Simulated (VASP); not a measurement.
Here is a VASP 6.6.1 calculation.

INCAR

```
PREC = Accurate
ENCUT = 500
EDIFF = 1E-8
ISMEAR = 0
SIGMA = 0.01
LREAL = F
LASPH = T
NELM = 120
ALGO = Normal
ISIF = 2
LWAVE = F
LCHARG = F
GGA = CA
IBRION = 8
NSW = 1
GGA_COMPAT = F
```

KPOINTS

```
Automatic mesh
0
Gamma
  8 8 8
```

The input POSCAR:

```
CdTe
1.0
    0.0000000000      3.2047740028      3.2047740028
    3.2047740028      0.0000000000      3.2047740028
    3.2047740028      3.2047740028      0.0000000000
Cd Te
1 1
Direct
    0.0000000000      0.0000000000      0.0000000000
    0.7500000000      0.7500000000      0.7500000000
```

Potentials or basis: VASP PAW LDA potentials, release 64 (Cd, Te).

Run with:

```sh
$ cat potpaw_LDA.64/Cd/POTCAR potpaw_LDA.64/Te/POTCAR > POTCAR
$ mpirun -np 1 vasp_std > vasp.out
```

Question: What does it give for the highest phonon frequency at Γ, LO-TO splitting left out?

Answer: 150 cm⁻¹.

Phonon frequencies in cm⁻¹ (negative: imaginary):
| q point | frequencies |
| --- | --- |
| (0.000, 0.000, 0.000) | 0 0 0 150 150 150 |

The LDA phonon run behind this took 3 min of wall time on one MPI rank of Intel Xeon Platinum 8259CL (Skylake/Cascade Lake). The host was shared with other jobs.
